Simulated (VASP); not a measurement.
# HgTe in VASP: a series of runs

HgTe is run at these levels: r2SCAN; tasks: single point.

All numbers are computed with VASP 6.6.1; they aren't measurements. Logs are shortened: lines on timing, memory, paths and dates and some standing lists are left out, and cuts for length are marked.

### Step 1. The cell of the first run

The cell holds a slab with vacuum, 4 atoms: a = 4.546 Å, b = 4.546 Å, c = 14.496 Å, α = 90.00°, β = 90.00°, γ = 60.00°.

### Step 2. Single point, r2SCAN

POSCAR reads:

```
HgTe
1.0
    4.5459894962      0.0000000000      0.0000000000
    2.2729947481      3.9369423891      0.0000000000
    0.0000000000      0.0000000000     14.4956235411
Hg Te
2 2
Direct
    0.0000000000      0.0000000000      0.2759453561
    0.6666666667      0.6666666667      0.5320078063
    0.0000000000      1.0000000000      0.4679921937
    0.6666666667      0.6666666667      0.7240546439
```

INCAR.step1 reads:

```
ALGO = Normal
DIPOL = 0.5 0.5 0.500
EDIFF = 1E-5
ENCUT = 440
GGA = PE
GGA_COMPAT = False
IDIPOL = 3
ISMEAR = 1
LASPH = True
LCHARG = False
LDIPOL = True
LREAL = False
LWAVE = True
NBANDS = 26
NELM = 120
NELMDL = -8
PREC = Accurate
SIGMA = 0.05
```

INCAR.step2 reads:

```
ALGO = Normal
DIPOL = 0.5 0.5 0.500
EDIFF = 1E-6
ENCUT = 440
GGA_COMPAT = False
IDIPOL = 3
ISIF = 2
ISMEAR = 1
ISTART = 1
LASPH = True
LCHARG = False
LDIPOL = True
LMIXTAU = True
LREAL = False
LWAVE = False
METAGGA = R2SCAN
NBANDS = 26
NELM = 120
PREC = Accurate
SIGMA = 0.05
```

KPOINTS reads:

```
k-points
0
Gamma
  4 4 1
```

Potentials or basis: VASP PAW PBE potentials, release 64 (Hg, Te).

Run with:

```bash
$ cat potpaw_PBE.64/Hg/POTCAR potpaw_PBE.64/Te/POTCAR > POTCAR
$ cp INCAR.step1 INCAR
$ mpirun -np 1 vasp_std > vasp.out
$ cp INCAR.step2 INCAR
$ mpirun -np 1 vasp_std > vasp.out
```

OUTCAR:

```text
EDIFF = 1E-6
   ENCUT = 440
   ISIF = 2
   ISMEAR = 1
   ISTART = 1
   LASPH = True
   LREAL = False
   METAGGA = R2SCAN
   NELM = 120
   PREC = Accurate

 ion  position               nearest neighbor table
   1  0.000  0.000  0.276-   3 2.78
   2  0.667  0.667  0.532-   4 2.78   3 2.78   3 2.78   3 2.78
   3  0.000  0.000  0.468-   1 2.78   2 2.78   2 2.78   2 2.78
   4  0.667  0.667  0.724-   2 2.78

  LATTYP: Found a hexagonal cell.
 ALAT       =     4.5459894962
 C/A-ratio  =     3.1886619081

  Lattice vectors:

 A1 = (  -2.2729947481,  -3.9369423891,   0.0000000000)
 A2 = (   4.5459894962,   0.0000000000,   0.0000000000)
 A3 = (   0.0000000000,   0.0000000000,  14.4956235411)

Analysis of symmetry for initial positions (statically):
=====================================================================
 Subroutine PRICEL returns:
 Original cell was already a primitive cell.

 Routine SETGRP: Setting up the symmetry group for a
 hexagonal supercell.

 Subroutine GETGRP returns: Found  6 space group operations
 (whereof  6 operations were pure point group operations)
 out of a pool of 24 trial point group operations.

The static configuration has the point symmetry C_3v.

Analysis of symmetry for dynamics (positions and initial velocities):
=====================================================================
 Subroutine PRICEL returns:
 Original cell was already a primitive cell.

 Routine SETGRP: Setting up the symmetry group for a
 hexagonal supercell.

 Subroutine GETGRP returns: Found  6 space group operations
 (whereof  6 operations were pure point group operations)
 out of a pool of 24 trial point group operations.

The dynamic configuration has the point symmetry C_3v.

 Subroutine INISYM returns: Found  6 space group operations
 (whereof  6 operations are pure point group operations),
 and found     1 'primitive' translations

----------------------------------------------------------------------------------------

                                     Primitive cell

  volume of cell :     259.4325

  direct lattice vectors                    reciprocal lattice vectors
     4.545989496  0.000000000  0.000000000     0.219974111 -0.127002112  0.000000000
     2.272994748  3.936942389  0.000000000     0.000000000  0.254004225  0.000000000
     0.000000000  0.000000000 14.495623541     0.000000000  0.000000000  0.068986339

  length of vectors
     4.545989496  4.545989496 14.495623541     0.254004225  0.254004225  0.068986339

  position of ions in fractional coordinates (direct lattice)
     0.000000000  0.000000000  0.275945356
     0.666666667  0.666666667  0.532007806
     0.000000000  0.000000000  0.467992194
     0.666666667  0.666666667  0.724054644

  ion indices of the primitive-cell ions
   primitive index   ion index
                 1           1
                 2           2
                 3           3
                 4           4

----------------------------------------------------------------------------------------

 KPOINTS: k-points

Automatic generation of k-mesh.
 Grid dimensions read from file:
 generate k-points for:    4    4    1

 Generating k-lattice:

  Cartesian coordinates                     Fractional coordinates (reciprocal lattice)
     0.054993528 -0.031750528  0.000000000     0.250000000 -0.000000000  0.000000000
     0.000000000  0.063501056  0.000000000     0.000000000  0.250000000  0.000000000
     0.000000000  0.000000000  0.068986339     0.000000000  0.000000000  1.000000000

  Length of vectors
     0.063501056  0.063501056  0.068986339

  Shift w.r.t. Gamma in fractional coordinates (k-lattice)
     0.000000000  0.000000000  0.000000000

 Subroutine IBZKPT returns following result:
 ===========================================

 Found      4 irreducible k-points:

 Following reciprocal coordinates:
            Coordinates               Weight
  0.000000  0.000000  0.000000      1.000000
  0.250000  0.000000  0.000000      6.000000
  0.500000  0.000000  0.000000      3.000000
  0.500000  0.250000  0.000000      6.000000
   k-points           NKPTS =      4   k-points in BZ     NKDIM =      4   number of bands    NBANDS=     26
   number of dos      NEDOS =    301   number of ions     NIONS =      4
   total plane-waves  NPLWV = 102400
   dimension x,y,z NGX =    32 NGY =   32 NGZ =  100
   dimension x,y,z NGXF=    64 NGYF=   64 NGZF=  200
   ions per type =               2   2
   NGX,Y,Z   is equivalent  to a cutoff of  11.70, 11.70, 11.47 a.u.
   NGXF,Y,Z  is equivalent  to a cutoff of  23.40, 23.40, 22.94 a.u.
 SYSTEM =  unknown system
   PREC   = accura    normal or accurate (medium, high low for compatibility)
   ISTART =      1    job   : 0-new  1-cont  2-samecut
   ICHARG =      0    charge: 1-file 2-atom 10-const
   ISPIN  =      1    spin polarized calculation?
   LNONCOLLINEAR =      F non collinear calculations
   LSORBIT =      F    spin-orbit coupling
   LASPH  =      T    aspherical Exc in radial PAW
   ENCUT  =  440.0 eV  32.34 Ry    5.69 a.u.   7.78  7.78 24.79*2*pi/ulx,y,z
   NELM   =    120;   NELMIN=  2; NELMDL=  0     # of ELM steps
   EDIFF  = 0.1E-05   stopping-criterion for ELM
   LREAL  =      F    real-space projection
   EDIFFG = 0.1E-04   stopping-criterion for IOM
   NSW    =      0    number of steps for IOM
   IBRION =     -1    ionic relax: 0-MD 1-quasi-New 2-CG
   NFREE  =      0    steps in history (QN), initial steepest desc. (CG)
   ISIF   =      2    stress and relaxation
   ISYM   =      2    0-nonsym 1-usesym 2-fastsym
   POTIM  = 0.5000    time-step for ionic-motion
   TEBEG  =    0.0;   TEEND  =   0.0 temperature during run
   PSTRESS=    0.0 pullay stress
   NELECT =      36.0000    total number of electrons
   NUPDOWN=      -1.0000    fix difference up-down
   EMIN   =  10.00;   EMAX   =-10.00  energy-range for DOS
   EFERMI =   0.00;   METHOD = LEGACY
   ISMEAR =     1;   SIGMA  =   0.05  broadening in eV -4-tet -1-fermi 0-gaus
   EFERMI_NEDOS =   21; number of points for ismear=-14 and -15
   IALGO  =     38    algorithm
   IMIX   =      4    mixing-type and parameters
     AMIX     =   0.40;   BMIX     =  1.00
     AMIX_MAG =   1.60;   BMIX_MAG =  1.00
  volume/ion in A,a.u.               =      64.86       437.68
  Fermi-wavevector in a.u.,A,eV,Ry     =   0.847554  1.601645  9.773722  0.718348
  Thomas-Fermi vector in A             =   1.963078
   LORBIT       =      0    0 simple, 1 ext, 2 COOP (PROOUT), +10 PAW based schemes
   METAGGA = R2SCAN    functional components
   LHFCALC =     F    Hartree Fock is set to
   AEXX    =    0.0000 exact exchange contribution
   IVDW    =     0    specifies the selected vdW correction
   LEPSILON=     F    determine dielectric tensor
   LRPA    =     F    only Hartree local field effects (RPA)
 non-spin polarized calculation
 Methfessel and Paxton  Order N= 1 SIGMA  =   0.05
  energy-cutoff  :      440.00
  volume of cell :      259.43
 maximum number of plane-waves:      5444
 NGX is ok and might be reduce to    32

 dipolmoment           0.000000      0.000000     -0.005489 electrons x Angstroem

 number of electron      36.0000000 magnetization

 dipolmoment           0.000000      0.000000      0.064419 electrons x Angstroem

 Free energy of the ion-electron system (eV)
  ---------------------------------------------------
  ext. energy  EPLUGINS =         0.00000000
  ---------------------------------------------------
  free energy    TOTEN  =      -147.42117238 eV

  energy without entropy =     -147.41511533  energy(sigma->0) =     -147.41915336

 E-fermi :  -1.2491     XC(G=0):  -5.9148

 val. band max:       -1.2772054546   @ k =   0.5000   0.0000   0.0000
 cond. band min:      -1.2388855360   @ k =   0.5000   0.0000   0.0000
 fundamental gap:      0.0383199186
 Fermi energy:        -1.2491464030

 k-point     1 :       0.0000    0.0000    0.0000
  band No.  band energies     occupation
      1     -13.3984      2.00000
      2     -11.7967      2.00000
      3      -8.7152      2.00000
      4      -8.7152      2.00000
      5      -8.4146      2.00000
      6      -8.1730      2.00000
      7      -8.1730      2.00000
      8      -7.6537      2.00000
      9      -7.4411      2.00000
     10      -7.4411      2.00000
     11      -7.4178      2.00000
     12      -7.4178      2.00000
     13      -5.8765      2.00000
     14      -3.7955      2.00000
     15      -1.7774      2.00000
     16      -1.7774      2.00000
     17      -1.3343      2.03680
     18      -0.8326     -0.00000
     19      -0.8326     -0.00000
     20      -0.1651      0.00000
     21       3.0809      0.00000
     22       3.8290      0.00000
     23       4.0185      0.00000
     24       4.0185      0.00000
     25       4.8623      0.00000
     26       5.5389      0.00000

 k-point     2 :       0.2500    0.0000    0.0000
  band No.  band energies     occupation
      1     -13.1856      2.00000
      2     -11.6842      2.00000
      3      -8.6163      2.00000
      4      -8.6090      2.00000
      5      -8.3554      2.00000
      6      -8.1691      2.00000
      7      -8.1591      2.00000
      8      -7.6391      2.00000
      9      -7.4589      2.00000
     10      -7.4482      2.00000
     11      -7.4243      2.00000
     12      -7.3729      2.00000
     13      -5.6849      2.00000
     14      -4.5192      2.00000
     15      -2.8409      2.00000
     16      -2.4389      2.00000
     17      -1.9652      2.00000
     18      -1.2786      1.83002
     19      -1.0419     -0.00000
     20       1.0558      0.00000
     21       2.4882      0.00000
     22       3.4867      0.00000
     23       3.9081      0.00000
     24       4.3940      0.00000
     25       4.7397      0.00000
     26       5.5821      0.00000

 k-point     3 :       0.5000    0.0000    0.0000
  band No.  band energies     occupation
      1     -12.9552      2.00000
      2     -11.5651      2.00000
      3      -8.5251      2.00000
      4      -8.4813      2.00000
      5      -8.1708      2.00000
      6      -8.1448      2.00000
      7      -8.1006      2.00000
      8      -7.5639      2.00000
      9      -7.4680      2.00000
     10      -7.4560      2.00000
     11      -7.3786      2.00000
     12      -7.3271      2.00000
     13      -6.5119      2.00000
     14      -4.7681      2.00000
     15      -2.9874      2.00000
     16      -2.8296      2.00000
     17      -2.5853      2.00000
     18      -1.2772      1.80367
     19      -1.2389      0.66064
     20       0.5370      0.00000
     21       1.4170      0.00000
     22       3.4621      0.00000
     23       3.9498      0.00000
     24       4.3626      0.00000
     25       5.1973      0.00000
     26       5.7105      0.00000

 k-point     4 :       0.5000    0.2500    0.0000
  band No.  band energies     occupation
      1     -12.9572      2.00000
      2     -11.5657      2.00000
      3      -8.5449      2.00000
      4      -8.3490      2.00000
      5      -8.3294      2.00000
      6      -8.1575      2.00000
      7      -8.0779      2.00000
      8      -7.5795      2.00000
      9      -7.4720      2.00000
     10      -7.4156      2.00000
     11      -7.4055      2.00000
     12      -7.3486      2.00000
     13      -6.2630      2.00000
     14      -4.7073      2.00000
     15      -3.7673      2.00000
     16      -2.5535      2.00000
     17      -2.3659      2.00000
     18      -1.7729      2.00000
     19      -1.2244      0.26503
     20       1.1952      0.00000
     21       2.1712      0.00000
     22       2.7782      0.00000
     23       4.1072      0.00000
     24       4.3642      0.00000
     25       5.0142      0.00000
     26       5.4447      0.00000

------------------------ aborting loop because EDIFF is reached ----------------------------------------

 vacuum level on the upper side and lower side of the slab       (xc-potential included)        -0.681        -1.059

  FORCE on cell =-STRESS in cart. coord.  units (eV):
  Direction    XX          YY          ZZ          XY          YZ          ZX
  --------------------------------------------------------------------------------------
  -------------------------------------------------------------------------------------
  Total       -0.9120474     -0.9120474      2.2941880      0.0000000      0.0000000      0.0000000
  in kB       -5.6325313     -5.6325313     14.1682172      0.0000000      0.0000000      0.0000000
  external PRESSURE =       0.9677182 kB  Pullay stress =       0.0000000 kB

 VOLUME and BASIS-vectors are now :
 -----------------------------------------------------------------------------
  energy-cutoff  :      440.00
  volume of cell :      259.43
      direct lattice vectors                 reciprocal lattice vectors
     4.545989496  0.000000000  0.000000000     0.219974111 -0.127002112  0.000000000
     2.272994748  3.936942389  0.000000000     0.000000000  0.254004225  0.000000000
     0.000000000  0.000000000 14.495623541     0.000000000  0.000000000  0.068986339

 POSITION                                       TOTAL-FORCE (eV/Angst)
 -----------------------------------------------------------------------------------
      0.00000      0.00000      4.00000         0.000000      0.000000     -0.911086
      4.54599      2.62463      7.71178        -0.000000      0.000000      0.924758
      0.00000      0.00000      6.78384         0.000000     -0.000000      0.272358
      4.54599      2.62463     10.49562         0.000000     -0.000000     -0.286030
 -----------------------------------------------------------------------------------
    total drift:                                0.000000      0.000000      0.003003

  FREE ENERGIE OF THE ION-ELECTRON SYSTEM (eV)
  ---------------------------------------------------
  free  energy   TOTEN  =      -147.4211723847 eV

  energy  without entropy=     -147.4151153252  energy(sigma->0) =     -147.41915336

 vacuum level on the upper side and lower side of the slab         3.554         3.229
```

It took 4.9 min on 1 thread of Intel Xeon 8481C, shared host; peak memory 0.34 GiB.

What came out:

* Free energy: -147.4212 eV
* Largest force: 0.925 eV/Å
* Band gap on the k mesh: zero (bands 18 and 19 overlap by 0.41 eV)

Forces in eV/Å, atoms in the order of the input:
```
Hg   0.000  0.000 -0.911
Hg   0.000  0.000  0.925
Te   0.000  0.000  0.272
Te   0.000  0.000 -0.286
```

Caveat: the k points lie up to 0.40 Å⁻¹ apart; the PAW data sets were made with another functional, which shifts forces and pressure a little; spin-orbit coupling is left out, which moves the levels of the heavy elements.

### Step 3. Single point, r2SCAN

This run uses another cell than the first one.

POSCAR reads:

```
HgTe
1.0
    4.5459894962      0.0000000000      0.0000000000
    2.2729947481      3.9369423891      0.0000000000
    0.0000000000      0.0000000000     19.4956235411
Hg Te
2 2
Direct
    0.0000000000      0.0000000000      0.3334081614
    0.6666666667      0.6666666667      0.5237988341
    0.0000000000      1.0000000000      0.4762011659
    0.6666666667      0.6666666667      0.6665918386
```

INCAR.step1 reads:

```
PREC = Accurate
ENCUT = 440
ISMEAR = 1
SIGMA = 0.05
LREAL = False
LASPH = True
NELM = 120
LDIPOL = True
IDIPOL = 3
DIPOL = 0.5 0.5 0.500
NBANDS = 26
GGA = PE
ALGO = Normal
EDIFF = 1E-5
LWAVE = True
LCHARG = False
GGA_COMPAT = False
NELMDL = -8
```

INCAR.step2 reads:

```
PREC = Accurate
ENCUT = 440
EDIFF = 1E-6
ISMEAR = 1
SIGMA = 0.05
LREAL = False
LASPH = True
NELM = 120
ALGO = Normal
ISIF = 2
LWAVE = False
LCHARG = True
LDIPOL = True
IDIPOL = 3
DIPOL = 0.5 0.5 0.500
METAGGA = R2SCAN
LMIXTAU = True
LELF = True
LVHAR = True
LVACPOTAV = True
NBANDS = 26
ISTART = 1
GGA_COMPAT = False
```

KPOINTS reads:

```
regular mesh
0
Gamma
  4 4 1
```

Potentials or basis: VASP PAW PBE potentials, release 64 (Hg, Te).

Run with:

```bash
$ cat potpaw_PBE.64/Hg/POTCAR potpaw_PBE.64/Te/POTCAR > POTCAR
$ cp INCAR.step1 INCAR
$ mpirun -np 1 vasp_std > vasp.out
$ cp INCAR.step2 INCAR
$ mpirun -np 1 vasp_std > vasp.out
```

Wall time 4.4 min (1 thread of Intel Xeon 8481C, shared host); peak memory 0.4 GiB.

It converged, with:

| Property | Result |
| --- | --- |
| Free energy | -147.4181 eV |
| Largest force | 0.926 eV/Å |
| Band gap on the k mesh | zero (bands 18 and 19 overlap by 0.41 eV) |

Forces in eV/Å, atoms in the order of the input:
```
Hg   0.000  0.000 -0.912
Hg   0.000  0.000  0.926
Te   0.000  0.000  0.279
Te   0.000  0.000 -0.292
```

Levels at points of the mesh, in eV from the Fermi level:
| k point | band 15 | band 16 | band 17 | band 18 | band 19 | band 20 | band 21 | band 22 |
| --- | --- | --- | --- | --- | --- | --- | --- | --- |
| (0.00, 0.00, 0.00) | -0.53 | -0.53 | -0.08 | 0.42 | 0.42 | 1.08 | 4.20 | 5.14 |
| (0.50, 0.00, 0.00) | -1.74 | -1.58 | -1.34 | -0.03 | 0.01 | 1.78 | 2.67 | 4.73 |

Caveat: the k points lie up to 0.40 Å⁻¹ apart; the PAW data sets were made with another functional, which shifts forces and pressure a little; spin-orbit coupling is left out, which moves the levels of the heavy elements.

The gap in the log of VASP goes by the Fermi energy; the results here count the filled bands.